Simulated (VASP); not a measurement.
Runs of VASP 6.6.1 on GaN. The structure is that of space group P-6m2 (No. 187), or close to it. The cells are those of the table. 

```csv
cell,gap on the mesh (eV)
"a = 3.213, b = 3.213, c = 28.000 Å, angles 90.0, 90.0, 120.0°, 2 atoms",2.15
"a = 3.275, b = 3.275, c = 28.000 Å, angles 90.0, 90.0, 120.0°, 2 atoms",(a)
"a = 3.090, b = 3.090, c = 28.000 Å, angles 90.0, 90.0, 120.0°, 2 atoms",2.76
"a = 2.966, b = 2.966, c = 28.000 Å, angles 90.0, 90.0, 120.0°, 2 atoms",2.75
```

Alike in all rows: task single point; level PBE+D3(BJ); potentials or basis VASP PAW PBE potentials, release 64 (Ga_d, N); no spin polarisation; k mesh 12 × 12 × 1; cutoff (eV) 520; smearing gaussian 0.02 eV.

Question: Estimate the missing entries.

Answer: (a) 1.79.

A k mesh can miss the band edges, and the runs leave out spin-orbit coupling on Ga.

Time and hardware: 4 timed runs behind this (PBE+D3(BJ) single point; inputs of 2 atoms) needed 2.4 to 2.8 min of wall time each, on one MPI rank of Intel Xeon 8481C. Launch command: `mpirun -np 1 vasp_std > vasp.out`. The hosts were shared with other jobs.
